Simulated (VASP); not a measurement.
Wanted: the native input for a VASP 6.6.1 run.

* Task: single point
* Functional: PBE
* Potentials or basis: VASP PAW PBE potentials, release 64 (Si, Sn_d)
* Cutoff: 500 eV
* k mesh: 4 × 4 × 2
* Occupations: gaussian, width 0.2 eV
* Spin: no spin polarisation
* Dipole correction: no
* Further INCAR settings: ALGO = Normal; EDIFF = 1e-06; NBANDS = 33

The structure of Si2Sn3 lies in POSCAR:

```
Si2Sn3
1.0
    3.8963236977      0.0000000000      0.0000000000
   -1.9481618488      3.3743153035      0.0000000000
    0.0000000000      0.0000000000     10.4831241545
Si Sn
2 3
Direct
    0.3333333333      0.6666666667      0.5000000000
    0.6666666667      0.3333333333      0.5000000000
    0.0000000000      0.0000000000      0.7142412692
    0.0000000000      0.0000000000      0.2857587308
    0.0000000000      0.0000000000      0.0000000000
```

The cell was generated, and may not be a known phase.

These files were run (other wordings do the same):

INCAR

```
PREC = Accurate
ENCUT = 500
EDIFF = 1E-6
ISMEAR = 0
SIGMA = 0.2
LREAL = F
LASPH = T
NELM = 120
ALGO = Normal
ISIF = 2
LWAVE = F
LCHARG = F
GGA = PE
NBANDS = 33
GGA_COMPAT = F
```

KPOINTS

```
Automatic mesh
0
Gamma
  4 4 2
```

Potentials or basis: VASP PAW PBE potentials, release 64 (Si, Sn_d).

Run with:

```sh
$ cat potpaw_PBE.64/Si/POTCAR potpaw_PBE.64/Sn_d/POTCAR > POTCAR
$ mpirun -np 1 vasp_std > vasp.out
```

Results of the run:

```json
{"Pressure": "-0.1 GPa", "Band gap on the k mesh": "zero (bands 25 and 26 overlap by 1.13 eV)"}
```

Caveat: the k points lie up to 0.47 Å⁻¹ apart, too coarse for converged energies and pressures of a metal; spin-orbit coupling is left out, which moves the levels of the heavy elements.

It took 32 s on 1 thread of Intel Xeon 8481C, with other jobs on the host, peak memory 0.23 GiB.
